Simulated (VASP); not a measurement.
Runs of VASP 6.6.1 on TaRh3. The structure is that of space group Pm-3m (No. 221), or close to it. The cells are those of the table. 

```tsv
task	cell	cutoff (eV)	gap on the mesh (eV)	pressure (GPa)
relaxation of cell and atoms	relaxed from a = 3.820 Å, 4 atoms	600	none	0.0
single point	a = 3.796 Å, 4 atoms	520	none	7.8
single point	a = 3.847 Å, 4 atoms	520	none	-4.8
single point	a = 3.821 Å, 4 atoms	520	none	(a)
```

Alike in all rows: level LDA; potentials or basis VASP PAW LDA potentials, release 64 (Ta_pv, Rh_pv); no spin polarisation; k mesh 12 × 12 × 12; smearing fermi-dirac 0.15 eV.

Estimate the missing entries.

(a) 1.1.

Caveats: spin-orbit coupling is left out, which moves the levels of the heavy elements; the cell stands under pressure (at least some runs); the cell stands under tension (at least some runs).

A k mesh can miss the band edges, and the runs leave out spin-orbit coupling on Rh, Ta.

A gap of «none» marks levels without a gap at the run's occupations.

Wall time of the runs with 4 atoms in the input: LDA single point (3 runs), 2.4 to 2.7 min each; LDA cell relaxation, 7.3 min. They ran on one MPI rank of Intel Xeon 6975P-C (Granite Rapids). Launch command: `mpirun -np 1 vasp_std > vasp.out`. This isn't a like-for-like benchmark. The hosts were shared with other jobs.
